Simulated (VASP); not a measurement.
# BeZn15O15 (a cell with a defect) (vacancy hop of O beside Be) in VASP: a series of runs, part 2 of 2

VASP 6.6.1.

## (4) Single point, PBE

Contents of INCAR:

```
SYSTEM = BeZn15O15
ALGO = Normal
EDIFF = 1E-6
ENCUT = 520
GGA = PE
GGA_COMPAT = .FALSE.
ISIF = 2
ISMEAR = -1
LASPH = .TRUE.
LCHARG = .FALSE.
LREAL = Auto
LWAVE = .FALSE.
NBANDS = 157
NELECT = 270.0
NELM = 120
PREC = Accurate
SIGMA = 0.01
```

Contents of KPOINTS:

```
k-points
0
G
  1 1 1
  0 0 0
```

Contents of POSCAR:

```
BeZn15O15
1.0
    6.5598299800      0.0000000000      0.0000000000
   -3.2799149900      5.6809794100      0.0000000000
    0.0000000000      0.0000000000     10.5880969600
Zn O Be
15 15 1
Direct
    0.3294115015      0.1707569998      0.2080916909
    0.1576489979      0.3325460037     -0.0111612125
    0.3485445910      0.1740085518      0.7405843590
    0.1608197374      0.3681937302      0.5148491764
    0.3360860038      0.6697317004      0.2455769918
    0.1671545226      0.8364601695     -0.0012502719
    0.3355468938      0.6681592602      0.7626973034
    0.1641035535      0.7972866425      0.5204264771
    0.8364222189      0.1737793660      0.2519567029
    0.6648520618      0.3345505876     -0.0031194463
    0.8185028322      0.1570060258      0.7436914329
    0.8337739572      0.6614318991      0.2567046760
    0.6671381869      0.8428249171      0.0122718937
    0.8423019019      0.7073370118      0.7686397311
    0.6780326066      0.8346324917      0.4998074744
    0.1630497514      0.3376595586      0.1793729324
    0.3323183140      0.1696332499      0.9256228043
    0.1546821532      0.3359390806      0.6948273167
    0.3469176363      0.6747454485      0.4356688475
    0.1648595034      0.8349970415      0.1898198522
    0.3376438836      0.6727127004      0.9467904419
    0.1497737826      0.8165996856      0.7010595037
    0.8416057443      0.1937350799      0.4416316754
    0.6640100892      0.3324724249      0.1861684878
    0.8213662833      0.1661116740      0.9282233660
    0.5419762158      0.2256079291      0.5953612839
    0.8304381027      0.6247655103      0.4489455488
    0.6759499124      0.8382596831      0.2003567788
    0.8282898852      0.6709395907      0.9479501404
    0.6631749404      0.8280573930      0.6856371856
    0.7276377796      0.3516743955      0.4939333310
```

Potentials or basis: VASP PAW PBE potentials, release 64 (Zn, O, Be).

Command:

```console
cat potpaw_PBE.64/Zn/POTCAR potpaw_PBE.64/O/POTCAR potpaw_PBE.64/Be/POTCAR > POTCAR
mpirun -np 1 vasp_gam > vasp.out
```

OUTCAR:

```text
SYSTEM = BeZn15O15
   EDIFF = 1E-6
   ENCUT = 520
   GGA = PE
   ISIF = 2
   ISMEAR = -1
   LASPH = .TRUE.
   LREAL = Auto
   NELECT = 270.0
   NELM = 120
   PREC = Accurate

 ion  position               nearest neighbor table
   1  0.329  0.171  0.208-  24 1.92  20 1.92  16 1.92   6 2.92  10 2.94   2 3.00
   2  0.158  0.333  0.989-  21 1.98  25 2.02  16 2.02  17 2.03   1 3.00
   3  0.349  0.174  0.741-  26 1.91  17 1.96  22 2.08  18 2.08
   4  0.161  0.368  0.515-  18 1.92  19 1.94  23 1.97   8 2.80
   5  0.336  0.670  0.246-  28 1.99  20 2.00  16 2.01  19 2.01
   6  0.167  0.836  0.999-  21 1.98  29 2.00  20 2.02  17 2.05   1 2.92
   7  0.336  0.668  0.763-  21 1.95  22 2.01  18 2.02  30 2.03
   8  0.164  0.797  0.520-  22 1.92  19 1.96  27 2.04   4 2.80
   9  0.836  0.174  0.252-  28 1.98  24 2.01  16 2.01  23 2.01
  10  0.665  0.335  0.997-  29 1.98  25 1.98  24 2.00  17 2.03   1 2.94
  11  0.819  0.157  0.744-  25 1.95  30 1.97  18 1.98  14 3.04
  12  0.834  0.661  0.257-  28 1.99  20 2.01  24 2.01  27 2.05
  13  0.667  0.843  0.012-  28 1.99  21 2.00  29 2.01  25 2.04
  14  0.842  0.707  0.769-  29 1.91  22 1.91  30 1.93  11 3.04
  15  0.678  0.835  0.500-  30 1.97  19 2.00  23 2.13  27 2.14
  16  0.163  0.338  0.179-   1 1.92   9 2.01   5 2.01   2 2.02
  17  0.332  0.170  0.926-   3 1.96   2 2.03  10 2.03   6 2.05
  18  0.155  0.336  0.695-   4 1.92  11 1.98   7 2.02   3 2.08
  19  0.347  0.675  0.436-   4 1.94   8 1.96  15 2.00   5 2.01
  20  0.165  0.835  0.190-   1 1.92   5 2.00  12 2.01   6 2.02
  21  0.338  0.673  0.947-   7 1.95   6 1.98   2 1.98  13 2.00
  22  0.150  0.817  0.701-  14 1.91   8 1.92   7 2.01   3 2.08
  23  0.842  0.194  0.442-  31 1.65   4 1.97   9 2.01  15 2.13
  24  0.664  0.332  0.186-   1 1.92  10 2.00   9 2.01  12 2.01
  25  0.821  0.166  0.928-  11 1.95  10 1.98   2 2.02  13 2.04
  26  0.542  0.226  0.595-  31 1.52   3 1.91
  27  0.830  0.625  0.449-  31 1.64   8 2.04  12 2.05  15 2.14
  28  0.676  0.838  0.200-   9 1.98   5 1.99  13 1.99  12 1.99
  29  0.828  0.671  0.948-  14 1.91  10 1.98   6 2.00  13 2.01
  30  0.663  0.828  0.686-  14 1.93  11 1.97  15 1.97   7 2.03
  31  0.728  0.352  0.494-  26 1.52  27 1.64  23 1.65

  LATTYP: Found a hexagonal cell.
 ALAT       =     6.5598299800
[... 194 lines left out ...]
   LHFCALC =     F    Hartree Fock is set to
   AEXX    =    0.0000 exact exchange contribution
   IVDW    =     0    specifies the selected vdW correction
   LEPSILON=     F    determine dielectric tensor
   LRPA    =     F    only Hartree local field effects (RPA)
 non-spin polarized calculation
  energy-cutoff  :      520.00
  volume of cell :      394.58
 maximum number of plane-waves:      5306
 NGX is ok and might be reduce to    50
   NGX = 25   NGY = 25   NGZ = 39

 number of electron     270.0000064 magnetization

 Free energy of the ion-electron system (eV)
  ---------------------------------------------------
  ext. energy  EPLUGINS =         0.00000000
  ---------------------------------------------------
  free energy    TOTEN  =      -136.44602060 eV

  energy without entropy =     -136.44602058  energy(sigma->0) =     -136.44602059

 E-fermi :   1.0602     XC(G=0): -10.3081

 val. band max:        0.8855174416   @ k =   0.0000   0.0000   0.0000
 cond. band min:       1.2342088301   @ k =   0.0000   0.0000   0.0000
 fundamental gap:      0.3486913885
 Fermi energy:         1.0601561315

 k-point     1 :       0.0000    0.0000    0.0000
  band No.  band energies     occupation
      1     -17.0081      2.00000
      2     -16.7125      2.00000
      3     -16.6323      2.00000
      4     -16.5519      2.00000
      5     -16.4546      2.00000
      6     -16.4124      2.00000
[... 139 lines left out ...]
    146       6.3715      0.00000
    147       6.5770      0.00000
 [bands above 147 left out]

------------------------ aborting loop because EDIFF is reached ----------------------------------------

  FORCE on cell =-STRESS in cart. coord.  units (eV):
  Direction    XX          YY          ZZ          XY          YZ          ZX
  --------------------------------------------------------------------------------------
  -------------------------------------------------------------------------------------
  Total       -6.9924877     -7.6523514    -15.5733399      0.6500146      0.1877122     -1.5663342
  in kB      -28.3928237    -31.0721841    -63.2351621      2.6393681      0.7622009     -6.3600615
  external PRESSURE =     -40.9000566 kB  Pullay stress =       0.0000000 kB

 VOLUME and BASIS-vectors are now :
 -----------------------------------------------------------------------------
  energy-cutoff  :      520.00
  volume of cell :      394.58
      direct lattice vectors                 reciprocal lattice vectors
     6.559829980  0.000000000  0.000000000     0.152442975  0.088012993  0.000000000
    -3.279914990  5.680979410  0.000000000     0.000000000  0.176025986  0.000000000
     0.000000000  0.000000000 10.588096960     0.000000000  0.000000000  0.094445678

 POSITION                                       TOTAL-FORCE (eV/Angst)
 -----------------------------------------------------------------------------------
      1.60082      0.97007      2.20329        -0.003823      0.003208      0.023943
     -0.05657      1.88919     10.46992         0.006373     -0.011812     -0.003128
      1.71566      0.98854      7.84138        -0.030796      0.006399      0.005587
     -0.15269      2.09170      5.45127         0.011225     -0.023309     -0.024675
      0.00800      3.80473      2.60019        -0.006301     -0.007992      0.000450
     -1.64701      4.75191     10.57486        -0.003344      0.011671      0.000716
[... 23 lines left out ...]
      1.63436      4.70418      7.25959        -0.028862     -0.015104     -0.011219
      3.61972      1.99785      5.22981        -0.017360      0.042456     -0.007032
 -----------------------------------------------------------------------------------
    total drift:                               -0.009937     -0.000378     -0.020008

  FREE ENERGIE OF THE ION-ELECTRON SYSTEM (eV)
  ---------------------------------------------------
  free  energy   TOTEN  =      -136.4460206033 eV

  energy  without entropy=     -136.4460205829  energy(sigma->0) =     -136.44602059
```

It took 1.8 min on 1 thread of Intel Xeon 6975P-C (Granite Rapids), shared host; peak memory 0.45 GiB.

What came out:

```
Free energy   : -136.4460 eV
Largest force : 0.080 eV/Å
```

Forces on the atoms (eV/Å):
```
Zn  -0.004  0.003  0.024
Zn   0.006 -0.012 -0.003
Zn  -0.031  0.006  0.006
Zn   0.011 -0.023 -0.025
Zn  -0.006 -0.008  0.000
Zn  -0.003  0.012  0.001
Zn   0.007  0.003 -0.019
Zn   0.001  0.045 -0.027
Zn   0.000  0.004  0.008
Zn  -0.008 -0.010 -0.001
Zn  -0.027  0.017 -0.016
Zn   0.005 -0.002  0.013
Zn   0.002  0.008  0.000
Zn  -0.006 -0.044 -0.012
Zn   0.027  0.010 -0.027
O   -0.030  0.015  0.007
O    0.004  0.004  0.021
O    0.031  0.005  0.032
O    0.018  0.016 -0.042
O   -0.004 -0.024  0.014
O    0.008  0.006  0.020
O    0.014  0.017  0.028
O   -0.029 -0.029  0.000
O    0.022  0.012  0.009
O   -0.005 -0.004  0.016
O    0.054 -0.017 -0.057
O   -0.016 -0.039  0.009
O    0.006 -0.001  0.005
O   -0.001  0.001  0.036
O   -0.029 -0.015 -0.011
Be  -0.017  0.042 -0.007
```

Levels at points of the mesh, in eV from the Fermi level:
```csv
k point,band 132,band 133,band 134,band 135,band 136,band 137,band 138,band 139
"(0.00, 0.00, 0.00)",-0.56,-0.52,-0.20,-0.17,0.17,2.47,2.72,3.58
```

Caveat: the k points lie up to 1.11 Å⁻¹ apart; the cell carries a net charge on a neutralising background, which shifts energy and pressure; the cell is charged against a uniform background, so pressure and absolute levels hang on convention.
